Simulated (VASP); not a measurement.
# EuO (Fm-3m) in VASP: single point with LDA+U

Aim: the single point of EuO with LDA+U.

Everything below comes from runs of VASP 6.6.1. Logs are shortened: lines on timing, memory, paths and dates and some standing lists are left out, and cuts for length are marked.

### 1 The cell of the first run

The structure is cubic, space group Fm-3m (No. 225). The conventional cell has a = 5.144 Å, b = 5.144 Å, c = 5.144 Å, α = 90.00°, β = 90.00°, γ = 90.00°. Eu (site symmetry m-3m) has 6 O at 2.57 Å within 3.4 Å. Within 3.4 Å of O (site symmetry m-3m) lie 6 Eu at 2.57 Å.

### 2 Single point, LDA+U

Input file INCAR:

```
SYSTEM = EuO
PREC = Accurate
ENCUT = 600
EDIFF = 1E-6
ISMEAR = 0
SIGMA = 0.05
LREAL = .False.
LASPH = .True.
NELM = 200
ALGO = Normal
ISIF = 2
LWAVE = .False.
LCHARG = .False.
LMAXMIX = 6
LDAU = .True.
LDAUTYPE = 2
LDAUL = 3 -1
LDAUU = 2 0
LDAUJ = 0 0
LDAUPRINT = 1
GGA = CA
NBANDS = 18
GGA_COMPAT = .False.
```

Input file KPOINTS:

```
regular mesh
0
Gamma
  6 6 6
  0 0 0
```

Input file POSCAR:

```
EuO
1.0
    0.0000000000      2.5719519700      2.5719519700
    2.5719519700      0.0000000000      2.5719519700
    2.5719519700      2.5719519700      0.0000000000
Eu O
1 1
Direct
    0.5000000000      0.5000000000      0.5000000000
    0.0000000000      0.0000000000      0.0000000000
```

Potentials or basis: VASP PAW PBE potentials, release 64 (Eu, O).

Command:

```
$ cat potpaw_PBE.64/Eu/POTCAR potpaw_PBE.64/O/POTCAR > POTCAR
$ mpirun -np 1 vasp_std > vasp.out
```

OUTCAR:

```text
SYSTEM = EuO
   PREC = Accurate
   ENCUT = 600
   EDIFF = 1E-6
   ISMEAR = 0
   LREAL = .False.
   LASPH = .True.
   NELM = 200
   ISIF = 2
   GGA = CA

 ion  position               nearest neighbor table
   1  0.500  0.500  0.500-   2 2.57   2 2.57   2 2.57   2 2.57   2 2.57   2 2.57
   2  0.000  0.000  0.000-   1 2.57   1 2.57   1 2.57   1 2.57   1 2.57   1 2.57

  LATTYP: Found a face centered cubic cell.
 ALAT       =     5.1439039400

  Lattice vectors:

 A1 = (   0.0000000000,   2.5719519700,   2.5719519700)
 A2 = (   2.5719519700,   0.0000000000,   2.5719519700)
 A3 = (   2.5719519700,   2.5719519700,   0.0000000000)

Analysis of symmetry for initial positions (statically):
=====================================================================
 Subroutine PRICEL returns:
 Original cell was already a primitive cell.

 Routine SETGRP: Setting up the symmetry group for a
 face centered cubic supercell.

 Subroutine GETGRP returns: Found 48 space group operations
 (whereof 48 operations were pure point group operations)
 out of a pool of 48 trial point group operations.

The static configuration has the point symmetry O_h .

Analysis of symmetry for dynamics (positions and initial velocities):
=====================================================================
 Subroutine PRICEL returns:
 Original cell was already a primitive cell.

 Routine SETGRP: Setting up the symmetry group for a
 face centered cubic supercell.

 Subroutine GETGRP returns: Found 48 space group operations
 (whereof 48 operations were pure point group operations)
 out of a pool of 48 trial point group operations.

The dynamic configuration has the point symmetry O_h .

 Subroutine INISYM returns: Found 48 space group operations
 (whereof 48 operations are pure point group operations),
 and found     1 'primitive' translations

----------------------------------------------------------------------------------------

                                     Primitive cell

  volume of cell :      34.0266

  direct lattice vectors                    reciprocal lattice vectors
     0.000000000  2.571951970  2.571951970    -0.194404875  0.194404875  0.194404875
     2.571951970  0.000000000  2.571951970     0.194404875 -0.194404875  0.194404875
     2.571951970  2.571951970  0.000000000     0.194404875  0.194404875 -0.194404875

  length of vectors
     3.637289358  3.637289358  3.637289358     0.336719120  0.336719120  0.336719120

  position of ions in fractional coordinates (direct lattice)
     0.500000000  0.500000000  0.500000000
     0.000000000  0.000000000  0.000000000

  ion indices of the primitive-cell ions
   primitive index   ion index
                 1           1
                 2           2

----------------------------------------------------------------------------------------

 KPOINTS: regular mesh

Automatic generation of k-mesh.
 Grid dimensions read from file:
 generate k-points for:    6    6    6

 Generating k-lattice:

  Cartesian coordinates                     Fractional coordinates (reciprocal lattice)
    -0.032400812  0.032400812  0.032400812     0.166666667  0.000000000  0.000000000
     0.032400812 -0.032400812  0.032400812     0.000000000  0.166666667  0.000000000
[... 72 lines left out ...]
  Thomas-Fermi vector in A             =   2.555894
   LORBIT       =      0    0 simple, 1 ext, 2 COOP (PROOUT), +10 PAW based schemes
 LDA+U is selected, type is set to LDAUTYPE =  2
   angular momentum for each species LDAUL =     3   -1
   U (eV)           for each species LDAUU =   2.0  0.0
   J (eV)           for each species LDAUJ =   0.0  0.0
   GGA     = CA    functional components
   LHFCALC =     F    Hartree Fock is set to
   AEXX    =    0.0000 exact exchange contribution
   IVDW    =     0    specifies the selected vdW correction
   LEPSILON=     F    determine dielectric tensor
   LRPA    =     F    only Hartree local field effects (RPA)
 non-spin polarized calculation
 Gauss-broadening in eV      SIGMA  =   0.05
  energy-cutoff  :      600.00
  volume of cell :       34.03
 maximum number of plane-waves:      1158
 NGX is ok and might be reduce to    30
   NGX = 15   NGY = 15   NGZ = 15

atom =   1  type =  1  l = 3

 onsite density matrix

spin component  1

  0.4120  0.0000 -0.4361  0.0000 -0.0000 -0.0000  0.0000
  0.0000  0.0532  0.0000  0.0000  0.0000  0.0000 -0.0000
 -0.4361  0.0000  0.6371  0.0000  0.0000 -0.0000 -0.0000
  0.0000  0.0000  0.0000  0.0742  0.0000 -0.0000  0.0000
 -0.0000  0.0000  0.0000  0.0000  0.6371  0.0000  0.4361
 -0.0000  0.0000 -0.0000 -0.0000  0.0000  0.9749  0.0000
  0.0000 -0.0000 -0.0000  0.0000  0.4361  0.0000  0.4120

spin component  2

  0.4120  0.0000 -0.4361  0.0000 -0.0000 -0.0000  0.0000
  0.0000  0.0532  0.0000  0.0000  0.0000  0.0000 -0.0000
 -0.4361  0.0000  0.6371  0.0000  0.0000 -0.0000 -0.0000
  0.0000  0.0000  0.0000  0.0742  0.0000 -0.0000  0.0000
 -0.0000  0.0000  0.0000  0.0000  0.6371  0.0000  0.4361
 -0.0000  0.0000 -0.0000 -0.0000  0.0000  0.9749  0.0000
  0.0000 -0.0000 -0.0000  0.0000  0.4361  0.0000  0.4120

 occupancies and eigenvectors

  o =  0.0532  v =  0.0000 -1.0000  0.0000  0.0000  0.0000 -0.0000  0.0000  0.0000  0.0000  0.0000  0.0000  0.0000  0.0000  0.0000      0.0000  0.0000  0.0000  0.0000  0.0000  0.0000  0.0000  0.0000  0.0000  0.0000  0.0000  0.0000  0.0000  0.0000
  o =  0.0532  v =  0.0000  0.0000  0.0000  0.0000  0.0000  0.0000  0.0000  0.0000 -1.0000  0.0000  0.0000  0.0000 -0.0000  0.0000      0.0000  0.0000  0.0000  0.0000  0.0000  0.0000  0.0000  0.0000  0.0000  0.0000  0.0000  0.0000  0.0000  0.0000
  o =  0.0742  v =  0.0525  0.0000  0.0407  0.0016 -0.6110 -0.0000  0.7888  0.0000  0.0000  0.0000  0.0000  0.0000  0.0000  0.0000      0.0000  0.0000  0.0000  0.0000  0.0000  0.0000  0.0000  0.0000  0.0000  0.0000  0.0000  0.0000  0.0000  0.0000
  o =  0.0742  v =  0.0000  0.0000  0.0000  0.0000  0.0000  0.0000  0.0000  0.0525  0.0000  0.0407  0.0016 -0.6110 -0.0000  0.7888      0.0000  0.0000  0.0000  0.0000  0.0000  0.0000  0.0000  0.0000  0.0000  0.0000  0.0000  0.0000  0.0000  0.0000
  o =  0.0742  v =  0.7888  0.0000  0.6110 -0.0002  0.0407  0.0000 -0.0525  0.0000  0.0000  0.0000  0.0000  0.0000  0.0000  0.0000      0.0000  0.0000  0.0000  0.0000  0.0000  0.0000  0.0000  0.0000  0.0000  0.0000  0.0000  0.0000  0.0000  0.0000
  o =  0.0742  v =  0.0000  0.0000  0.0000  0.0000  0.0000  0.0000  0.0000  0.7888  0.0000  0.6110 -0.0002  0.0407  0.0000 -0.0525      0.0000  0.0000  0.0000  0.0000  0.0000  0.0000  0.0000  0.0000  0.0000  0.0000  0.0000  0.0000  0.0000  0.0000
  o =  0.0742  v =  0.0000  0.0000  0.0000  0.0000  0.0000  0.0000  0.0000 -0.0000 -0.0000 -0.0000 -1.0000 -0.0010 -0.0000  0.0013      0.0000  0.0000  0.0000  0.0000  0.0000  0.0000  0.0000  0.0000  0.0000  0.0000  0.0000  0.0000  0.0000  0.0000
  o =  0.0742  v = -0.0000 -0.0000 -0.0000 -1.0000 -0.0010 -0.0000  0.0013  0.0000  0.0000  0.0000  0.0000  0.0000  0.0000  0.0000      0.0000  0.0000  0.0000  0.0000  0.0000  0.0000  0.0000  0.0000  0.0000  0.0000  0.0000  0.0000  0.0000  0.0000
  o =  0.9749  v =  0.6124 -0.0000 -0.7906 -0.0000 -0.0000  0.0000  0.0000  0.0000  0.0000  0.0000  0.0000  0.0000  0.0000  0.0000      0.0000  0.0000  0.0000  0.0000  0.0000  0.0000  0.0000  0.0000  0.0000  0.0000  0.0000  0.0000  0.0000  0.0000
  o =  0.9749  v =  0.0000  0.0000  0.0000  0.0000  0.0000  0.0000  0.0000  0.0000  0.0000 -0.0000 -0.0000  0.7906  0.0001  0.6124      0.0000  0.0000  0.0000  0.0000  0.0000  0.0000  0.0000  0.0000  0.0000  0.0000  0.0000  0.0000  0.0000  0.0000
  o =  0.9749  v =  0.0000  0.0000 -0.0000 -0.0000  0.7906  0.0001  0.6124  0.0000  0.0000  0.0000  0.0000  0.0000  0.0000  0.0000      0.0000  0.0000  0.0000  0.0000  0.0000  0.0000  0.0000  0.0000  0.0000  0.0000  0.0000  0.0000  0.0000  0.0000
  o =  0.9749  v =  0.0000  0.0000  0.0000  0.0000  0.0000  0.0000  0.0000  0.6124 -0.0000 -0.7906 -0.0000 -0.0000  0.0000  0.0000      0.0000  0.0000  0.0000  0.0000  0.0000  0.0000  0.0000  0.0000  0.0000  0.0000  0.0000  0.0000  0.0000  0.0000
  o =  0.9749  v =  0.0000  0.0000  0.0000  0.0000  0.0000  0.0000  0.0000 -0.0000 -0.0000  0.0000  0.0000 -0.0000  1.0000 -0.0000      0.0000  0.0000  0.0000  0.0000  0.0000  0.0000  0.0000  0.0000  0.0000  0.0000  0.0000  0.0000  0.0000  0.0000
  o =  0.9749  v = -0.0000 -0.0000  0.0000  0.0000 -0.0000  1.0000 -0.0000  0.0000  0.0000  0.0000  0.0000  0.0000  0.0000  0.0000      0.0000  0.0000  0.0000  0.0000  0.0000  0.0000  0.0000  0.0000  0.0000  0.0000  0.0000  0.0000  0.0000  0.0000

 number of electron      22.9999996 magnetization

 Free energy of the ion-electron system (eV)
  ---------------------------------------------------
  ext. energy  EPLUGINS =         0.00000000
  ---------------------------------------------------
  free energy    TOTEN  =       -14.99265509 eV

  energy without entropy =      -14.98560142  energy(sigma->0) =      -14.98912826

 E-fermi :   4.5197     XC(G=0): -11.4742

 val. band max:        4.4150954401   @ k =   0.5000   0.3333   0.1667
 cond. band min:       4.5330717965   @ k =  -0.1667   0.1667   0.0000
 fundamental gap:      0.1179763564
 Fermi energy:         4.5196749228

 k-point     1 :       0.0000    0.0000    0.0000
  band No.  band energies     occupation
      1     -36.5484      2.00000
      2     -15.1476      2.00000
      3     -15.1476      2.00000
      4     -15.1476      2.00000
      5     -14.2037      2.00000
      6       0.3995      2.00000
[... 313 lines left out ...]
      5     -13.5555      2.00000
      6      -0.4631      2.00000
[... 10 lines left out ...]
     17       7.9735      0.00000
     18       8.5105      0.00000

------------------------ aborting loop because EDIFF is reached ----------------------------------------

  FORCE on cell =-STRESS in cart. coord.  units (eV):
  Direction    XX          YY          ZZ          XY          YZ          ZX
  --------------------------------------------------------------------------------------
  -------------------------------------------------------------------------------------
  Total       -4.2773150     -4.2773150     -4.2773150     -0.0000000     -0.0000000      0.0000000
  in kB     -201.4017570   -201.4017570   -201.4017570     -0.0000000     -0.0000000      0.0000000
  external PRESSURE =    -201.4017570 kB  Pullay stress =       0.0000000 kB

 VOLUME and BASIS-vectors are now :
 -----------------------------------------------------------------------------
  energy-cutoff  :      600.00
  volume of cell :       34.03
      direct lattice vectors                 reciprocal lattice vectors
     0.000000000  2.571951970  2.571951970    -0.194404875  0.194404875  0.194404875
     2.571951970  0.000000000  2.571951970     0.194404875 -0.194404875  0.194404875
     2.571951970  2.571951970  0.000000000     0.194404875  0.194404875 -0.194404875

 POSITION                                       TOTAL-FORCE (eV/Angst)
 -----------------------------------------------------------------------------------
      2.57195      2.57195      2.57195        -0.000000     -0.000000     -0.000000
      0.00000      0.00000      0.00000         0.000000      0.000000      0.000000
 -----------------------------------------------------------------------------------
    total drift:                                0.000000     -0.000000      0.000000

  FREE ENERGIE OF THE ION-ELECTRON SYSTEM (eV)
  ---------------------------------------------------
  free  energy   TOTEN  =       -14.9926550931 eV

  energy  without entropy=      -14.9856014236  energy(sigma->0) =      -14.98912826
```

Wall time 76 s (1 thread of AMD EPYC 7R13 (Zen 3), shared host); peak memory 0.14 GiB.

What came out:

* Free energy: -14.9927 eV
* Pressure: -20.1 GPa

Eigenvalues of the final occupation matrices:
| site | spin | trace | eigenvalues |
| --- | --- | --- | --- |
| site 1 f | 1 | 3.20 | 0.05 0.07 0.07 0.07 0.97 0.97 0.97 |
| site 1 f | 2 | 3.20 | 0.05 0.07 0.07 0.07 0.97 0.97 0.97 |

Caveat: the PAW data sets were made with another functional, which shifts forces and pressure a little; spin-orbit coupling is left out, which moves the levels of the heavy elements; an odd number of electrons without spin polarisation forces a metal; a magnetic or distorted state may lie lower; the run has no spin polarisation; U without spin polarisation on a metal has little footing.
